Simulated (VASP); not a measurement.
# LaAg (Pm-3m) in VASP: vibrations by perturbation theory with LDA

Aim: the vibrations by perturbation theory of LaAg with LDA.

Program: VASP 6.6.1. These are calculated values, not measurements. Logs are shortened: lines on timing, memory, paths and dates and some standing lists are left out, and cuts for length are marked.

**1. The cell of the first run**

Symmetry: Pm-3m, No. 221, cubic system. The conventional cell has a = 3.760 Å, b = 3.760 Å, c = 3.760 Å, α = 90.00°, β = 90.00°, γ = 90.00°. Within 4.3 Å of La (site symmetry m-3m) lie 8 Ag at 3.26 Å and 6 La at 3.76 Å. Ag (site symmetry m-3m) has 8 La at 3.26 Å and 6 Ag at 3.76 Å within 4.3 Å.

**2. Vibrations by perturbation theory, LDA**

File INCAR:

```
PREC = Accurate
ENCUT = 500
EDIFF = 1E-8
ISMEAR = 1
SIGMA = 0.05
LREAL = False
LASPH = True
NELM = 200
ALGO = Normal
ISIF = 2
LWAVE = False
LCHARG = False
NBANDS = 18
IBRION = 8
NSW = 1
GGA_COMPAT = False
LMAXMIX = 6
```

File KPOINTS:

```
Automatic mesh
0
Gamma
  4 4 4
```

File POSCAR:

```
LaAg
1.0
    3.7600000000      0.0000000000      0.0000000000
    0.0000000000      3.7600000000      0.0000000000
    0.0000000000      0.0000000000      3.7600000000
La Ag
1 1
Direct
    0.5000000000      0.5000000000      0.5000000000
    0.0000000000      0.0000000000      0.0000000000
```

Potentials or basis: VASP PAW LDA potentials, release 64 (La, Ag).

Run with:

```
$ cat potpaw_LDA.64/La/POTCAR potpaw_LDA.64/Ag/POTCAR > POTCAR
$ mpirun -np 1 vasp_std > vasp.out
```

OUTCAR:

```text
PREC = Accurate
   ENCUT = 500
   EDIFF = 1E-8
   ISMEAR = 1
   LREAL = False
   LASPH = True
   NELM = 200
   ISIF = 2
   IBRION = 8
   NSW = 1

 ion  position               nearest neighbor table
   1  0.500  0.500  0.500-   2 3.26   2 3.26   2 3.26   2 3.26   2 3.26   2 3.26   2 3.26   2 3.26

   2  0.000  0.000  0.000-   1 3.26   1 3.26   1 3.26   1 3.26   1 3.26   1 3.26   1 3.26   1 3.26

  LATTYP: Found a simple cubic cell.
 ALAT       =     3.7600000000

  Lattice vectors:

 A1 = (   3.7600000000,   0.0000000000,   0.0000000000)
 A2 = (   0.0000000000,   3.7600000000,   0.0000000000)
 A3 = (   0.0000000000,   0.0000000000,   3.7600000000)

Analysis of symmetry for initial positions (statically):
=====================================================================
 Subroutine PRICEL returns:
 Original cell was already a primitive cell.

 Routine SETGRP: Setting up the symmetry group for a
 simple cubic supercell.

 Subroutine GETGRP returns: Found 48 space group operations
 (whereof 48 operations were pure point group operations)
 out of a pool of 48 trial point group operations.

The static configuration has the point symmetry O_h .

Analysis of symmetry for dynamics (positions and initial velocities):
=====================================================================
 Subroutine PRICEL returns:
 Original cell was already a primitive cell.

 Routine SETGRP: Setting up the symmetry group for a
 simple cubic supercell.

 Subroutine GETGRP returns: Found 48 space group operations
 (whereof 48 operations were pure point group operations)
 out of a pool of 48 trial point group operations.

The dynamic configuration has the point symmetry O_h .

 Subroutine INISYM returns: Found 48 space group operations
 (whereof 48 operations are pure point group operations),
 and found     1 'primitive' translations

----------------------------------------------------------------------------------------

                                     Primitive cell

  volume of cell :      53.1574

  direct lattice vectors                    reciprocal lattice vectors
     3.760000000  0.000000000  0.000000000     0.265957447  0.000000000  0.000000000
     0.000000000  3.760000000  0.000000000     0.000000000  0.265957447  0.000000000
     0.000000000  0.000000000  3.760000000     0.000000000  0.000000000  0.265957447

  length of vectors
     3.760000000  3.760000000  3.760000000     0.265957447  0.265957447  0.265957447

  position of ions in fractional coordinates (direct lattice)
     0.500000000  0.500000000  0.500000000
     0.000000000  0.000000000  0.000000000

  ion indices of the primitive-cell ions
   primitive index   ion index
                 1           1
                 2           2

----------------------------------------------------------------------------------------

 KPOINTS: Automatic mesh

Automatic generation of k-mesh.
 Grid dimensions read from file:
 generate k-points for:    4    4    4

 Generating k-lattice:

  Cartesian coordinates                     Fractional coordinates (reciprocal lattice)
     0.066489362  0.000000000  0.000000000     0.250000000  0.000000000  0.000000000
     0.000000000  0.066489362  0.000000000     0.000000000  0.250000000  0.000000000
     0.000000000  0.000000000  0.066489362     0.000000000  0.000000000  0.250000000

  Length of vectors
     0.066489362  0.066489362  0.066489362

  Shift w.r.t. Gamma in fractional coordinates (k-lattice)
     0.000000000  0.000000000  0.000000000

 Subroutine IBZKPT returns following result:
 ===========================================

 Found     10 irreducible k-points:

 Following reciprocal coordinates:
            Coordinates               Weight
  0.000000  0.000000  0.000000      1.000000
  0.250000  0.000000  0.000000      6.000000
  0.500000  0.000000  0.000000      3.000000
  0.250000  0.250000  0.000000     12.000000
  0.500000  0.250000  0.000000     12.000000
  0.500000  0.500000  0.000000      3.000000
  0.250000  0.250000  0.250000      8.000000
  0.500000  0.250000  0.250000     12.000000
  0.500000  0.500000  0.250000      6.000000
  0.500000  0.500000  0.500000      1.000000
   k-points           NKPTS =     10   k-points in BZ     NKDIM =     10   number of bands    NBANDS=     18
   number of dos      NEDOS =    301   number of ions     NIONS =      2
   total plane-waves  NPLWV =  21952
   dimension x,y,z NGX =    28 NGY =   28 NGZ =   28
   dimension x,y,z NGXF=    56 NGYF=   56 NGZF=   56
   ions per type =               1   1
   NGX,Y,Z   is equivalent  to a cutoff of  12.38, 12.38, 12.38 a.u.
   NGXF,Y,Z  is equivalent  to a cutoff of  24.76, 24.76, 24.76 a.u.
 SYSTEM =  unknown system
   PREC   = accura    normal or accurate (medium, high low for compatibility)
   ISTART =      0    job   : 0-new  1-cont  2-samecut
   ICHARG =      2    charge: 1-file 2-atom 10-const
   ISPIN  =      1    spin polarized calculation?
   LNONCOLLINEAR =      F non collinear calculations
   LSORBIT =      F    spin-orbit coupling
   LASPH  =      T    aspherical Exc in radial PAW
   ENCUT  =  500.0 eV  36.75 Ry    6.06 a.u.   6.86  6.86  6.86*2*pi/ulx,y,z
   NELM   =    200;   NELMIN=  2; NELMDL= -5     # of ELM steps
   EDIFF  = 0.1E-07   stopping-criterion for ELM
   LREAL  =      F    real-space projection
   EDIFFG = 0.1E-06   stopping-criterion for IOM
   NSW    =      1    number of steps for IOM
   IBRION =      8    ionic relax: 0-MD 1-quasi-New 2-CG
   NFREE  =      0    steps in history (QN), initial steepest desc. (CG)
   ISIF   =      2    stress and relaxation
   ISYM   =      2    0-nonsym 1-usesym 2-fastsym
   POTIM  = 0.5000    time-step for ionic-motion
   TEBEG  =    0.0;   TEEND  =   0.0 temperature during run
   PSTRESS=    0.0 pullay stress
   NELECT =      22.0000    total number of electrons
   NUPDOWN=      -1.0000    fix difference up-down
   EMIN   =  10.00;   EMAX   =-10.00  energy-range for DOS
   EFERMI =   0.00;   METHOD = LEGACY
   ISMEAR =     1;   SIGMA  =   0.05  broadening in eV -4-tet -1-fermi 0-gaus
   EFERMI_NEDOS =   21; number of points for ismear=-14 and -15
   IALGO  =     38    algorithm
   IMIX   =      4    mixing-type and parameters
     AMIX     =   0.40;   BMIX     =  1.00
     AMIX_MAG =   1.60;   BMIX_MAG =  1.00
  volume/ion in A,a.u.               =      26.58       179.36
  Fermi-wavevector in a.u.,A,eV,Ry     =   1.220004  2.305473 20.251040  1.488409
  Thomas-Fermi vector in A             =   2.355236
   LORBIT       =      0    0 simple, 1 ext, 2 COOP (PROOUT), +10 PAW based schemes
   GGA     = CA    functional components
   LHFCALC =     F    Hartree Fock is set to
   AEXX    =    0.0000 exact exchange contribution
   IVDW    =     0    specifies the selected vdW correction
   LEPSILON=     F    determine dielectric tensor
   LRPA    =     F    only Hartree local field effects (RPA)
 non-spin polarized calculation
 Methfessel and Paxton  Order N= 1 SIGMA  =   0.05
  energy-cutoff  :      500.00
  volume of cell :       53.16
 maximum number of plane-waves:      1376
 NGX is ok and might be reduce to    28

--------------------------------------- Ionic step        1  -------------------------------------------

 number of electron      21.9999986 magnetization

 Free energy of the ion-electron system (eV)
  ---------------------------------------------------
  ext. energy  EPLUGINS =         0.00000000
  ---------------------------------------------------
  free energy    TOTEN  =        -9.82112462 eV

  energy without entropy =       -9.81866970  energy(sigma->0) =       -9.82030631

 E-fermi :   8.0880     XC(G=0): -10.7692

 val. band max:        8.0752724561   @ k =   0.2500   0.2500   0.0000
 cond. band min:       8.1893755781   @ k =   0.5000   0.5000   0.5000
 fundamental gap:      0.1141031219
 Fermi energy:         8.0880076323

 k-point     1 :       0.0000    0.0000    0.0000
  band No.  band energies     occupation
      1     -24.7172      2.00000
      2      -8.1044      2.00000
      3      -8.1044      2.00000
      4      -8.1044      2.00000
      5       2.8129      2.00000
      6       2.8129      2.00000
[... 199 lines left out ...]
     17       9.9569      0.00000
     18       9.9569      0.00000

------------------------ aborting loop because EDIFF is reached ----------------------------------------

  FORCE on cell =-STRESS in cart. coord.  units (eV):
  Direction    XX          YY          ZZ          XY          YZ          ZX
  --------------------------------------------------------------------------------------
  -------------------------------------------------------------------------------------
  Total       -1.1303072     -1.1303072     -1.1303072      0.0000000     -0.0000000      0.0000000
  in kB      -34.0677586    -34.0677586    -34.0677586      0.0000000     -0.0000000      0.0000000
  external PRESSURE =     -34.0677586 kB  Pullay stress =       0.0000000 kB

 VOLUME and BASIS-vectors are now :
 -----------------------------------------------------------------------------
  energy-cutoff  :      500.00
  volume of cell :       53.16
      direct lattice vectors                 reciprocal lattice vectors
     3.760000000  0.000000000  0.000000000     0.265957447  0.000000000  0.000000000
     0.000000000  3.760000000  0.000000000     0.000000000  0.265957447  0.000000000
     0.000000000  0.000000000  3.760000000     0.000000000  0.000000000  0.265957447

 POSITION                                       TOTAL-FORCE (eV/Angst)
 -----------------------------------------------------------------------------------
      1.88000      1.88000      1.88000         0.000000      0.000000      0.000000
      0.00000      0.00000      0.00000         0.000000      0.000000      0.000000
 -----------------------------------------------------------------------------------
    total drift:                               -0.000000      0.000000      0.000000

  FREE ENERGIE OF THE ION-ELECTRON SYSTEM (eV)
  ---------------------------------------------------
  free  energy   TOTEN  =        -9.8211246154 eV

  energy  without entropy=       -9.8186697001  energy(sigma->0) =       -9.82030631

[... ionic steps 2 to 3 ...]

--------------------------------------- Ionic step        4  -------------------------------------------

------------------------ aborting loop because EDIFF is reached ----------------------------------------

[... ionic steps 5 to 6 ...]

--------------------------------------- Ionic step        7  -------------------------------------------

 Free energy of the ion-electron system (eV)
  ---------------------------------------------------
  ---------------------------------------------------
  free energy    TOTEN  =        -0.29929396 eV

  energy without entropy =       -0.29929396

------------------------ aborting loop because EDIFF is reached ----------------------------------------

 INTERNAL STRAIN TENSOR  FOR ION    2  DIRECTION 1   (eV/Angst):
 -----------------------------------------------------------------------------
     0.00352  0.00000 -0.00000
     0.00000 -0.00011  0.00000
     0.00000  0.00000 -0.00011

 INTERNAL STRAIN TENSOR FOR ION    2 for displacements in x,y,z  (eV/Angst):
          X           Y           Z          XY          YZ          ZX
  --------------------------------------------------------------------------------
  x     0.00000     0.00000     0.00000     0.00000     0.00000     0.00000
  y     0.00000     0.00000     0.00000     0.00000     0.00000     0.00000
  z     0.00000     0.00000     0.00000     0.00000     0.00000     0.00000

 SECOND DERIVATIVES (NOT SYMMETRIZED)
 ------------------------------------
               1X          1Y          1Z          2X          2Y          2Z
  1X    -2.315455   -0.000000   -0.000000    2.315455    0.000000    0.000000
  1Y    -0.000000   -2.315455   -0.000000    0.000000    2.315455    0.000000
  1Z     0.000000   -0.000000   -2.315455    0.000000    0.000000    2.315455
  2X     2.312342    0.000000   -0.000000   -2.312342    0.000000    0.000000
  2Y     0.000000    2.312342    0.000000   -0.000000   -2.312342    0.000000
  2Z     0.000000    0.000000    2.312342   -0.000000   -0.000000   -2.312342

 Eigenvectors and eigenvalues of the dynamical matrix
 ----------------------------------------------------

   1 f  =    3.051768 THz    19.174825 2PiTHz  101.796027 cm-1    12.621093 meV
             X         Y         Z           dx          dy          dz
      1.880000  1.880000  1.880000     0.661403   -0.000000   -0.000000
      0.000000  0.000000  0.000000    -0.750031    0.000000    0.000000
[... 21 lines left out ...]
   6 f/i=    0.001018 THz     0.006399 2PiTHz    0.033970 cm-1     0.004212 meV
             X         Y         Z           dx          dy          dz
      1.880000  1.880000  1.880000    -0.000000   -0.000000   -0.750031
      0.000000  0.000000  0.000000     0.000000    0.000000   -0.661403

--------------------------------------------------------------------------------------------------------

 ELASTIC MODULI CONTR FROM IONIC RELAXATION (kBar)
 Direction    XX          YY          ZZ          XY          YZ          ZX
 --------------------------------------------------------------------------------
 XX           0.0000      0.0000      0.0000      0.0000      0.0000      0.0000
 YY           0.0000      0.0000      0.0000      0.0000      0.0000      0.0000
 ZZ           0.0000      0.0000      0.0000      0.0000      0.0000      0.0000
 XY           0.0000      0.0000      0.0000      0.0000      0.0000      0.0000
 YZ           0.0000      0.0000      0.0000      0.0000      0.0000      0.0000
 ZX           0.0000      0.0000      0.0000      0.0000      0.0000      0.0000
 --------------------------------------------------------------------------------
```

Run time: 2.2 min. Hardware: 1 thread of Intel Xeon (Emerald Rapids), shared host; peak memory 0.19 GiB.

Results:

* Highest phonon frequency at Γ: 102 cm⁻¹

Phonon frequencies in cm⁻¹ (negative: imaginary):
```csv
q point,frequencies
"(0.000, 0.000, 0.000)",0 0 0 102 102 102
```

Caveat: the k points lie up to 0.42 Å⁻¹ apart; the cell stands under pressure or tension, which shifts response properties; spin-orbit coupling is left out, which moves the levels of the heavy elements.
